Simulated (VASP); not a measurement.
A run of VASP 6.6.1 is set up as follows.

INCAR

```
SYSTEM = PbO
  ALGO = Normal
  DIPOL = 0.5 0.5 0.500
  EDIFF = 1E-7
  ENCUT = 520
  GGA = PE
  IDIPOL = 3
  ISIF = 2
  ISMEAR = 0
  IVDW = 12
  LASPH = .TRUE.
  LCHARG = .FALSE.
  LDIPOL = .TRUE.
  LREAL = .FALSE.
  LWAVE = .FALSE.
  NBANDS = 28
  NELM = 100
  PREC = Accurate
  SIGMA = 0.02
```

The input KPOINTS:

```
k-points
0
G
  6 6 1
  0 0 0
```

Contents of POSCAR:

```
PbO
1.0
    4.2260000000      0.0000000000      0.0000000000
    0.0000000000      4.2260000000      0.0000000000
    0.0000000000      0.0000000000     30.7493267952
Pb O
2 2
Direct
    0.5000000000      0.0000000000      0.4580316015
    0.0000000000      0.5000000000      0.5419683985
    0.0000000000      0.0000000000      0.5000000000
    0.5000000000      0.5000000000      0.5000000000
```

Potentials or basis: VASP PAW PBE potentials, release 64 (Pb_d, O).

Run with:

```sh
$ cat potpaw_PBE.64/Pb_d/POTCAR potpaw_PBE.64/O/POTCAR > POTCAR
$ mpirun -np 1 vasp_std > vasp.out
```

**Question.** Predict the dispersion energy per atom.

**Answer.** -0.131 eV.

**Question.** Predict the band gap on the k mesh.

**Answer.** 2.25 eV (least direct gap 2.26 eV).

Forces in eV/Å, atoms in the order of the input:
```
Pb   0.000  0.000  1.676
Pb   0.000  0.000 -1.676
O    0.000  0.000  0.000
O    0.000  0.000  0.000
```

Caveat: spin-orbit coupling is left out, which moves the levels of the heavy elements.

Cost: the PBE+D3(BJ) single point behind this (4 atoms in its input) took 3.5 min of wall time on one MPI rank of Intel Xeon Platinum 8559C (Emerald Rapids). The host was shared, so the time is rough.
